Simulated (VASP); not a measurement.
# PaS (Pm-3m) in VASP: a series of runs

Runs on PaS. Level: PBE+U. Tasks: single point.

Program: VASP 6.6.1. These are calculated values, not measurements. Logs are shortened: lines on timing, memory, paths and dates and some standing lists are left out, and cuts for length are marked.

### Step 1. The cell of the first run

It takes space group Pm-3m (No. 221, cubic). The conventional cell has a = 3.498 Å, b = 3.498 Å, c = 3.498 Å, α = 90.00°, β = 90.00°, γ = 90.00°. Pa (site symmetry m-3m) has 8 S at 3.03 Å and 6 Pa at 3.50 Å within 4.0 Å. S (site symmetry m-3m) has 8 Pa at 3.03 Å and 6 S at 3.50 Å within 4.0 Å.

### Step 2. Single point, PBE+U, collinear spin

Contents of POSCAR:

```
PaS
1.0
    3.4977527575      0.0000000000      0.0000000000
    0.0000000000      3.4977527575      0.0000000000
    0.0000000000      0.0000000000      3.4977527575
Pa S
1 1
Direct
    0.0000000000      0.0000000000      0.0000000000
    0.5000000000      0.5000000000      0.5000000000
```

Contents of INCAR.step1:

```
PREC = Accurate
ENCUT = 520
EDIFF = 1E-6
ISMEAR = 0
SIGMA = 0.05
LREAL = F
LASPH = T
NELM = 150
ALGO = Normal
ISIF = 2
LWAVE = F
LCHARG = T
ISPIN = 2
MAGMOM = 1.1 0
LMAXMIX = 6
LDAU = T
LDAUTYPE = 2
LDAUL = 3 -1
LDAUU = 3 0
LDAUJ = 0 0
LDAUPRINT = 1
GGA = PE
NBANDS = 20
```

Contents of KPOINTS.step1:

```
regular mesh
0
Gamma
  8 8 8
```

Contents of INCAR.step2:

```
PREC = Accurate
ENCUT = 520
EDIFF = 1E-6
ISMEAR = -5
SIGMA = 0.05
LREAL = F
LASPH = T
NELM = 150
ALGO = Normal
ISIF = 2
LWAVE = F
LCHARG = F
ISPIN = 2
MAGMOM = 1.1 0
LORBIT = 11
LMAXMIX = 6
LDAU = T
LDAUTYPE = 2
LDAUL = 3 -1
LDAUU = 3 0
LDAUJ = 0 0
LDAUPRINT = 1
GGA = PE
NBANDS = 20
NEDOS = 1001
ICHARG = 11
```

Contents of KPOINTS.step2:

```
regular mesh
0
Gamma
  12 12 12
```

Potentials or basis: VASP PAW PBE potentials, release 64 (Pa, S).

Command:

```
$ cat potpaw_PBE.64/Pa/POTCAR potpaw_PBE.64/S/POTCAR > POTCAR
$ cp INCAR.step1 INCAR
$ cp KPOINTS.step1 KPOINTS
$ mpirun -np 1 vasp_std > vasp.out
$ cp INCAR.step2 INCAR
$ cp KPOINTS.step2 KPOINTS
$ mpirun -np 1 vasp_std > vasp.out
```

OUTCAR:

```text
PREC = Accurate
   ENCUT = 520
   EDIFF = 1E-6
   ISMEAR = -5
   LREAL = F
   LASPH = T
   NELM = 150
   ISIF = 2
   ISPIN = 2
   LORBIT = 11
   GGA = PE
   ICHARG = 11

 ion  position               nearest neighbor table
   1  0.000  0.000  0.000-   2 3.03   2 3.03   2 3.03   2 3.03   2 3.03   2 3.03   2 3.03   2 3.03

   2  0.500  0.500  0.500-   1 3.03   1 3.03   1 3.03   1 3.03   1 3.03   1 3.03   1 3.03   1 3.03

  LATTYP: Found a simple cubic cell.
 ALAT       =     3.4977527575

  Lattice vectors:

 A1 = (   3.4977527575,   0.0000000000,   0.0000000000)
 A2 = (   0.0000000000,   3.4977527575,   0.0000000000)
 A3 = (   0.0000000000,   0.0000000000,   3.4977527575)

Analysis of symmetry for initial positions (statically):
=====================================================================
 Subroutine PRICEL returns:
 Original cell was already a primitive cell.

 Routine SETGRP: Setting up the symmetry group for a
 simple cubic supercell.

 Subroutine GETGRP returns: Found 48 space group operations
 (whereof 48 operations were pure point group operations)
 out of a pool of 48 trial point group operations.

The static configuration has the point symmetry O_h .

Analysis of symmetry for dynamics (positions and initial velocities):
=====================================================================
 Subroutine PRICEL returns:
 Original cell was already a primitive cell.

 Routine SETGRP: Setting up the symmetry group for a
 simple cubic supercell.

 Subroutine GETGRP returns: Found 48 space group operations
 (whereof 48 operations were pure point group operations)
 out of a pool of 48 trial point group operations.

The dynamic configuration has the point symmetry O_h .

Analysis of structural, dynamic, and magnetic symmetry:
=====================================================================
 Subroutine PRICEL returns:
 Original cell was already a primitive cell.

 Routine SETGRP: Setting up the symmetry group for a
 simple cubic supercell.

 Subroutine GETGRP returns: Found 48 space group operations
 (whereof 48 operations were pure point group operations)
 out of a pool of 48 trial point group operations.

The overall configuration has the point symmetry O_h .

 Subroutine INISYM returns: Found 48 space group operations
 (whereof 48 operations are pure point group operations),
 and found     1 'primitive' translations

----------------------------------------------------------------------------------------

                                     Primitive cell

  volume of cell :      42.7925

  direct lattice vectors                    reciprocal lattice vectors
     3.497752757  0.000000000  0.000000000     0.285897852  0.000000000  0.000000000
     0.000000000  3.497752757  0.000000000     0.000000000  0.285897852  0.000000000
     0.000000000  0.000000000  3.497752757     0.000000000  0.000000000  0.285897852

  length of vectors
[... 116 lines left out ...]
   IVDW    =     0    specifies the selected vdW correction
   LEPSILON=     F    determine dielectric tensor
   LRPA    =     F    only Hartree local field effects (RPA)
 spin polarized calculation
 Fermi weights with tetrahedron method with Bloechl corrections
  energy-cutoff  :      520.00
  volume of cell :       42.79
 maximum number of plane-waves:      1189
 NGX is ok and might be reduce to    28

atom =   1  type =  1  l = 3

 onsite density matrix

spin component  1

  0.2213  0.0000  0.1561 -0.0000  0.0000 -0.0000 -0.0000
  0.0000  0.0470 -0.0000 -0.0000 -0.0000  0.0000 -0.0000
  0.1561 -0.0000  0.1407  0.0000 -0.0000  0.0000  0.0000
 -0.0000 -0.0000  0.0000  0.3422 -0.0000 -0.0000 -0.0000
  0.0000 -0.0000 -0.0000 -0.0000  0.1407  0.0000 -0.1561
 -0.0000  0.0000  0.0000 -0.0000  0.0000  0.0198  0.0000
 -0.0000 -0.0000  0.0000 -0.0000 -0.1561  0.0000  0.2213

spin component  2

  0.0170  0.0000  0.0054 -0.0000 -0.0000  0.0000 -0.0000
  0.0000  0.0359 -0.0000 -0.0000 -0.0000  0.0000 -0.0000
  0.0054 -0.0000  0.0142  0.0000 -0.0000 -0.0000  0.0000
 -0.0000 -0.0000  0.0000  0.0212 -0.0000  0.0000 -0.0000
 -0.0000 -0.0000 -0.0000 -0.0000  0.0142  0.0000 -0.0054
  0.0000  0.0000 -0.0000  0.0000  0.0000  0.0100  0.0000
 -0.0000 -0.0000  0.0000 -0.0000 -0.0054  0.0000  0.0170

 occupancies and eigenvectors

  o =  0.0100  v =  0.0000  0.0000  0.0000  0.0000  0.0000  0.0000  0.0000  0.0000  0.0000 -0.0000  0.0000 -0.0000 -1.0000 -0.0000      0.0000  0.0000  0.0000  0.0000  0.0000  0.0000  0.0000  0.0000  0.0000  0.0000  0.0000  0.0000  0.0000  0.0000
  o =  0.0100  v =  0.0000  0.0000  0.0000  0.0000  0.0000  0.0000  0.0000  0.6124 -0.0000 -0.7905  0.0000  0.0059  0.0000  0.0045      0.0000  0.0000  0.0000  0.0000  0.0000  0.0000  0.0000  0.0000  0.0000  0.0000  0.0000  0.0000  0.0000  0.0000
  o =  0.0100  v =  0.0000  0.0000  0.0000  0.0000  0.0000  0.0000  0.0000  0.0045  0.0000 -0.0059 -0.0000 -0.7905  0.0000 -0.6124      0.0000  0.0000  0.0000  0.0000  0.0000  0.0000  0.0000  0.0000  0.0000  0.0000  0.0000  0.0000  0.0000  0.0000
  o =  0.0198  v =  0.0000  0.0000 -0.0000 -0.0000  0.0000 -1.0000  0.0000  0.0000  0.0000  0.0000  0.0000  0.0000  0.0000  0.0000      0.0000  0.0000  0.0000  0.0000  0.0000  0.0000  0.0000  0.0000  0.0000  0.0000  0.0000  0.0000  0.0000  0.0000
  o =  0.0198  v = -0.6124  0.0000  0.7906 -0.0000  0.0000 -0.0000 -0.0000  0.0000  0.0000  0.0000  0.0000  0.0000  0.0000  0.0000      0.0000  0.0000  0.0000  0.0000  0.0000  0.0000  0.0000  0.0000  0.0000  0.0000  0.0000  0.0000  0.0000  0.0000
  o =  0.0198  v =  0.0000 -0.0000 -0.0000 -0.0000 -0.7906 -0.0000 -0.6124  0.0000  0.0000  0.0000  0.0000  0.0000  0.0000  0.0000      0.0000  0.0000  0.0000  0.0000  0.0000  0.0000  0.0000  0.0000  0.0000  0.0000  0.0000  0.0000  0.0000  0.0000
  o =  0.0212  v =  0.0000  0.0000  0.0000  0.0000  0.0000  0.0000  0.0000  0.7906 -0.0000  0.6124  0.0000 -0.0032  0.0000  0.0042      0.0000  0.0000  0.0000  0.0000  0.0000  0.0000  0.0000  0.0000  0.0000  0.0000  0.0000  0.0000  0.0000  0.0000
  o =  0.0212  v =  0.0000  0.0000  0.0000  0.0000  0.0000  0.0000  0.0000 -0.0042 -0.0000 -0.0032  0.0000 -0.6124 -0.0000  0.7906      0.0000  0.0000  0.0000  0.0000  0.0000  0.0000  0.0000  0.0000  0.0000  0.0000  0.0000  0.0000  0.0000  0.0000
  o =  0.0212  v =  0.0000  0.0000  0.0000  0.0000  0.0000  0.0000  0.0000 -0.0000  0.0000 -0.0000  1.0000  0.0000  0.0000 -0.0000      0.0000  0.0000  0.0000  0.0000  0.0000  0.0000  0.0000  0.0000  0.0000  0.0000  0.0000  0.0000  0.0000  0.0000
  o =  0.0359  v =  0.0000  0.0000  0.0000  0.0000  0.0000  0.0000  0.0000  0.0000  1.0000 -0.0000 -0.0000 -0.0000 -0.0000  0.0000      0.0000  0.0000  0.0000  0.0000  0.0000  0.0000  0.0000  0.0000  0.0000  0.0000  0.0000  0.0000  0.0000  0.0000
  o =  0.0470  v =  0.0000 -1.0000  0.0000  0.0000  0.0000 -0.0000  0.0000  0.0000  0.0000  0.0000  0.0000  0.0000  0.0000  0.0000      0.0000  0.0000  0.0000  0.0000  0.0000  0.0000  0.0000  0.0000  0.0000  0.0000  0.0000  0.0000  0.0000  0.0000
  o =  0.3422  v =  0.0000  0.0000 -0.0000 -0.0000  0.6124 -0.0000 -0.7906  0.0000  0.0000  0.0000  0.0000  0.0000  0.0000  0.0000      0.0000  0.0000  0.0000  0.0000  0.0000  0.0000  0.0000  0.0000  0.0000  0.0000  0.0000  0.0000  0.0000  0.0000
  o =  0.3422  v = -0.7906  0.0000 -0.6124  0.0000 -0.0000  0.0000  0.0000  0.0000  0.0000  0.0000  0.0000  0.0000  0.0000  0.0000      0.0000  0.0000  0.0000  0.0000  0.0000  0.0000  0.0000  0.0000  0.0000  0.0000  0.0000  0.0000  0.0000  0.0000
  o =  0.3422  v =  0.0000  0.0000 -0.0000 -1.0000 -0.0000 -0.0000  0.0000  0.0000  0.0000  0.0000  0.0000  0.0000  0.0000  0.0000      0.0000  0.0000  0.0000  0.0000  0.0000  0.0000  0.0000  0.0000  0.0000  0.0000  0.0000  0.0000  0.0000  0.0000

 number of electron      19.0000000 magnetization       1.3476642

 Free energy of the ion-electron system (eV)
  ---------------------------------------------------
  ext. energy  EPLUGINS =         0.00000000
  ---------------------------------------------------
  free energy    TOTEN  =       -14.21057557 eV

  energy without entropy =      -14.21057557  energy(sigma->0) =      -14.21057557

 E-fermi :  11.4566     XC(G=0): -11.4603

 val. band max:       11.4968747284   @ k =   0.2500   0.2500   0.1667
 cond. band min:      11.3602213199   @ k =   0.5000   0.0000   0.0000
 fundamental gap:     -0.1366534085
 Fermi energy:        11.4566019721

 spin component 1

 k-point     1 :       0.0000    0.0000    0.0000
  band No.  band energies     occupation
      1     -31.7059      1.00000
      2      -7.5509      1.00000
      3      -7.5509      1.00000
      4      -7.5509      1.00000
      5      -3.6208      1.00000
      6       8.1482      1.00000
[... 1097 lines left out ...]
     19      15.1317      0.00000
     20      17.4429      0.00000

 [... further k-points ...]

------------------------ aborting loop because EDIFF is reached ----------------------------------------

  FORCE on cell =-STRESS in cart. coord.  units (eV):
  Direction    XX          YY          ZZ          XY          YZ          ZX
  --------------------------------------------------------------------------------------
  -------------------------------------------------------------------------------------
  Total       -1.0220867     -1.0220867     -1.0220867     -0.0000000     -0.0000000      0.0000000
  in kB      -38.2675791    -38.2675791    -38.2675791     -0.0000000     -0.0000000      0.0000000
  external PRESSURE =     -38.2675791 kB  Pullay stress =       0.0000000 kB

 VOLUME and BASIS-vectors are now :
 -----------------------------------------------------------------------------
  energy-cutoff  :      520.00
  volume of cell :       42.79
      direct lattice vectors                 reciprocal lattice vectors
     3.497752757  0.000000000  0.000000000     0.285897852  0.000000000  0.000000000
     0.000000000  3.497752757  0.000000000     0.000000000  0.285897852  0.000000000
     0.000000000  0.000000000  3.497752757     0.000000000  0.000000000  0.285897852

 POSITION                                       TOTAL-FORCE (eV/Angst)
 -----------------------------------------------------------------------------------
      0.00000      0.00000      0.00000         0.000000      0.000000      0.000000
      1.74888      1.74888      1.74888         0.000000      0.000000      0.000000
 -----------------------------------------------------------------------------------
    total drift:                               -0.000000      0.000000      0.000000

  FREE ENERGIE OF THE ION-ELECTRON SYSTEM (eV)
  ---------------------------------------------------
  free  energy   TOTEN  =       -14.2105755727 eV

  energy  without entropy=      -14.2105755727  energy(sigma->0) =      -14.21057557

 total charge

# of ion       s       p       d       f       tot
--------------------------------------------------
    1        2.150   5.844   1.346   1.251  10.590
    2        1.317   2.385   0.000   0.000   3.702
--------------------------------------------------
tot          3.466   8.229   1.346   1.251  14.292

 magnetization (x)

# of ion       s       p       d       f       tot
--------------------------------------------------
    1        0.036   0.035   0.131   0.988   1.189
    2       -0.002  -0.039   0.000   0.000  -0.041
--------------------------------------------------
tot          0.033  -0.004   0.131   0.988   1.148
```

Run time: 66 s. Hardware: 1 thread of Intel Xeon 6975P-C (Granite Rapids), shared host; peak memory 0.26 GiB.

Results:

- Net moment: 1.35 μB per cell
- Site moments: Pa +1.19; S -0.04 μB
- Valence electrons inside the program's atomic spheres: Pa 10.59; S 3.70

Eigenvalues of the final occupation matrices:
```csv
site,spin,trace,eigenvalues
site 1 f,1,1.13,0.02 0.02 0.02 0.05 0.34 0.34 0.34
site 1 f,2,0.13,0.01 0.01 0.01 0.02 0.02 0.02 0.04
```

Caveat: spin-orbit coupling is left out, which moves the levels of the heavy elements.

### Step 3. Single point, PBE+U, collinear spin

This run uses another cell than the first one, of 21.74 Å³/atom.

Contents of INCAR:

```
SYSTEM = PaS
PREC = Accurate ; ENCUT = 520
EDIFF = 1E-6 ; ISMEAR = 0
SIGMA = 0.05 ; LREAL = .FALSE.
LASPH = .TRUE. ; NELM = 150
ALGO = Normal ; ISIF = 2
LWAVE = .FALSE. ; LCHARG = .FALSE.
ISPIN = 2 ; MAGMOM = 1.59 0
LORBIT = 11 ; LMAXMIX = 6
LDAU = .TRUE. ; LDAUTYPE = 2
LDAUL = 3 -1 ; LDAUU = 3 0
LDAUJ = 0 0 ; LDAUPRINT = 1
GGA = PE ; NBANDS = 20
```

Contents of KPOINTS:

```
Automatic mesh
0
G
  6 6 6
  0 0 0
```

Contents of POSCAR:

```
PaS
1.0
    3.5165837378      0.0000000000      0.0000000000
    0.0000000000      3.5165837378      0.0000000000
    0.0000000000      0.0000000000      3.5165837378
Pa S
1 1
Direct
    0.0000000000      0.0000000000      0.0000000000
    0.5000000000      0.5000000000      0.5000000000
```

Potentials or basis: VASP PAW PBE potentials, release 64 (Pa, S).

Command:

```
$ cat potpaw_PBE.64/Pa/POTCAR potpaw_PBE.64/S/POTCAR > POTCAR
$ mpirun -np 1 vasp_std > vasp.out
```

It took 18 s on 1 thread of Intel Xeon 6975P-C (Granite Rapids), shared host; peak memory 0.19 GiB.

Results (log left out):

* Free energy: -14.1970 eV
* Pressure: -6.2 GPa
* Band gap on the k mesh: zero (filled and empty bands overlap)
* Net moment: 1.01 μB per cell
* Site moments: Pa +0.95; S -0.03 μB
* Valence electrons inside the program's atomic spheres: Pa 10.54; S 3.69

Levels at points of the mesh, in eV from the Fermi level:
Spin up:
```csv
k point,band 7,band 8,band 9,band 10,band 11,band 12,band 13,band 14
"(0.00, 0.00, 0.00)",-3.22,-3.22,-2.69,-2.69,0.87,1.08,1.08,1.08
"(0.50, 0.00, 0.00)",-4.01,-4.01,-1.47,-0.07,-0.07,0.52,0.52,1.02
"(0.50, 0.50, 0.00)",-4.72,-3.22,-2.07,0.11,0.11,0.59,1.02,1.02
"(0.50, 0.50, 0.50)",-6.83,-6.83,0.26,0.26,0.26,1.44,1.80,1.80
```
Spin down:
| k point | band 5 | band 6 | band 7 | band 8 | band 9 | band 10 | band 11 | band 12 | band 13 | band 14 |
| --- | --- | --- | --- | --- | --- | --- | --- | --- | --- | --- |
| (0.00, 0.00, 0.00) | -14.93 | -3.10 | -3.10 | -3.10 | -2.35 | -2.35 | 1.23 | 1.46 | 1.46 | 1.46 |
| (0.50, 0.00, 0.00) | -13.23 | -7.16 | -3.99 | -3.99 | -1.04 | 0.21 | 1.31 | 1.50 | 1.50 | 1.56 |
| (0.50, 0.50, 0.00) | -14.10 | -4.68 | -4.68 | -3.18 | -1.68 | 0.73 | 1.19 | 1.19 | 1.46 | 1.46 |
| (0.50, 0.50, 0.50) | -13.39 | -6.79 | -6.79 | -6.79 | 1.68 | 1.68 | 1.68 | 2.00 | 2.19 | 2.19 |

Eigenvalues of the final occupation matrices:
| site | spin | trace | eigenvalues |
| --- | --- | --- | --- |
| site 1 f | 1 | 1.02 | 0.02 0.02 0.02 0.05 0.31 0.31 0.31 |
| site 1 f | 2 | 0.17 | 0.01 0.01 0.01 0.03 0.03 0.03 0.04 |

Caveat: the cell stands under tension; spin-orbit coupling is left out, which moves the levels of the heavy elements.
